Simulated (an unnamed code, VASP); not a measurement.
One calculation of Ca, two programs

```
Ca
1.0
     3.90662    0.00000    0.00000
     0.00000    5.52479    0.00000
     0.00000    0.00000   26.71985
Ca
7
Direct
  0.50000 0.50000 0.28472
  0.00000 0.00000 0.35562
  0.50000 0.50000 0.42694
  0.00000 0.00000 0.50000
  0.50000 0.50000 0.57306
  0.00000 0.00000 0.64438
  0.50000 0.50000 0.71528
```

Alike in both runs: functional PBE; k mesh 9 × 6 × 1; occupations gaussian, width 0.1 eV; no spin polarisation.

The unnamed code relaxed the structure, and its values are those at the end. VASP's run is a single point on that final structure, the one shown.

```csv
,VASP,unnamed code
version,VASP 6.6.1,unnamed code
potentials or method,"VASP PAW PBE potentials, release 64 (Ca_sv)","scalar-relativistic, plane waves, PAW"
plane-wave cutoff (eV),520,420
valence electrons in the cell,70,70
```

```tsv
	VASP	unnamed code	unnamed code less VASP
gap on the k mesh at the Fermi level (eV)	none	none	-
rms of the force components (eV/Å)	0.004	0.003	-0.0012
```

A gap of «none» marks a metal or a gap that the smearing closes. The unnamed code's warnings: vacuum density over bound.

Time and hardware:

|  | unnamed code | VASP |
| --- | --- | --- |
| wall time | 190 s | not given |
| run on | 1 thread | 1 core |
| processor | Arm Neoverse V1 | Intel Xeon 6975P-C (Granite Rapids) |
| launch command | `dft run input.yaml --threads 1 --pin off --max-ram 2560MiB --backend cpu --events-out ev --progress --plain --runs-dir out` | `mpirun -np 1 vasp_std > vasp.out` |

Each time is that of a single run on a host shared with other jobs, which can slow it. The unnamed code's time covers its whole relaxation, of 3 steps. The unnamed code was a development build. These times show the scale of the cost.
